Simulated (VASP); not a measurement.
Input of a VASP 6.6.1 run:

File POSCAR:

```
AlN
1.0
    3.1066945046      0.0000000000      0.0000000000
   -1.5533472523      2.6904763628      0.0000000000
    0.0000000000      0.0000000000      4.9785885553
Al N
2 2
Direct
    0.3333333333      0.6666666667     -0.0007956040
    0.6666666667      0.3333333333      0.4992043960
    0.3333333333      0.6666666667      0.3807956040
    0.6666666667      0.3333333333      0.8807956040
```

Contents of INCAR.step1:

```
ALGO = Normal ; EDIFF = 1E-8
ENCUT = 500 ; ISMEAR = 0
LASPH = True ; LCHARG = False
LREAL = False ; LWAVE = True
NELM = 60 ; PREC = Accurate
SIGMA = 0.01
```

Contents of INCAR.step2:

```
ALGO = Exact ; EDIFF = 1E-8
ENCUT = 500 ; ISMEAR = 0
ISTART = 1 ; LASPH = True
LCHARG = False ; LOPTICS = True
LREAL = False ; LWAVE = True
NBANDS = 117 ; NELM = 1
PREC = Accurate ; SIGMA = 0.01
```

INCAR.step3

```
ALGO = EVGW0 ; EDIFF = 1E-8
ENCUT = 500 ; ENCUTGW = 60
ISMEAR = 0 ; ISTART = 1
LASPH = True ; LCHARG = False
LREAL = False ; LWAVE = False
NBANDS = 117 ; NBANDSGW = 16
NELMGW = 1 ; NOMEGA = 48
PREC = Accurate ; PRECFOCK = Fast
SIGMA = 0.01
```

File KPOINTS:

```
k-points
0
Gamma
  6 6 2
```

Potentials or basis: VASP PAW LDA potentials, release 64 (Al_GW, N_GW).

Command:

```console
$ cat potpaw_LDA.64/Al_GW/POTCAR potpaw_LDA.64/N_GW/POTCAR > POTCAR
$ cp INCAR.step1 INCAR
$ mpirun -np 1 vasp_std > vasp.out
$ cp INCAR.step2 INCAR
$ mpirun -np 1 vasp_std > vasp.out
$ cp INCAR.step3 INCAR
$ mpirun -np 1 vasp_std > vasp.out
```

(1) What does it give for the quasiparticle gap?

(2) Predict the least direct quasiparticle gap.

(3) Predict the band gap of the starting levels on the mesh.

Results:

(1) 5.44 eV.

(2) 5.44 eV.

(3) 4.26 eV.

Caveat: the k points lie up to 0.63 Å⁻¹ apart; bands, screening cutoff and mesh are small and nothing is extrapolated, so the quasiparticle values aren't converged.

Cost: the VASP run behind this (4 atoms in its input) needed 8.8 min on one MPI rank of Intel Xeon 8259CL. The host was shared with other jobs, which can slow a run.
